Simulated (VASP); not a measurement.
A run of VASP 6.6.1:

The input INCAR:

```
SYSTEM = SbPb3N
PREC     = Accurate       ! precision mode
ENCUT    = 600            ! plane-wave cutoff, eV
EDIFF    = 1E-6           ! SCF threshold, eV
ISMEAR   = 0              ! smearing method
SIGMA    = 0.05           ! smearing width, eV
LREAL    = .FALSE.        ! projectors in reciprocal space
LASPH    = .TRUE.         ! aspherical terms in the spheres
NELM     = 120            ! most SCF steps
ALGO     = Normal         ! electronic algorithm
ISIF     = 2              ! what is computed and relaxed
LWAVE    = .FALSE.        ! write WAVECAR
LCHARG   = .FALSE.        ! write CHGCAR
GGA      = PE             ! functional
IVDW     = 12             ! dispersion correction
NBANDS   = 34             ! bands
GGA_COMPAT= .FALSE.
```

Contents of KPOINTS:

```
regular mesh
0
G
  4 4 4
  0 0 0
```

File POSCAR:

```
SbPb3N
1.0
    5.3041798433      0.0000000000      0.0000000000
    0.0000000000      5.3041798433      0.0000000000
    0.0000000000      0.0000000000      5.3041798433
Sb N Pb
1 1 3
Direct
    0.0000000000      0.0000000000      0.0000000000
    0.5000000000      0.5000000000      0.5000000000
    0.5000000000      0.5000000000      0.0000000000
    0.5000000000      0.0000000000      0.5000000000
    0.0000000000      0.5000000000      0.5000000000
```

Potentials or basis: VASP PAW PBE potentials, release 64 (Sb, N, Pb_d).

Command:

```bash
$ cat potpaw_PBE.64/Sb/POTCAR potpaw_PBE.64/N/POTCAR potpaw_PBE.64/Pb_d/POTCAR > POTCAR
$ mpirun -np 1 vasp_std > vasp.out
```

Hardware: 1 thread of AMD EPYC 7R43 64-Core Processor (Zen 3), on a shared host.

Task: Estimate the wall time of this run.

Result: It took 3.1 min on 1 thread of AMD EPYC 7R43 64-Core Processor (Zen 3), with other jobs on the host, peak memory 0.24 GiB. Counts: scf iterations 25, k points 10.
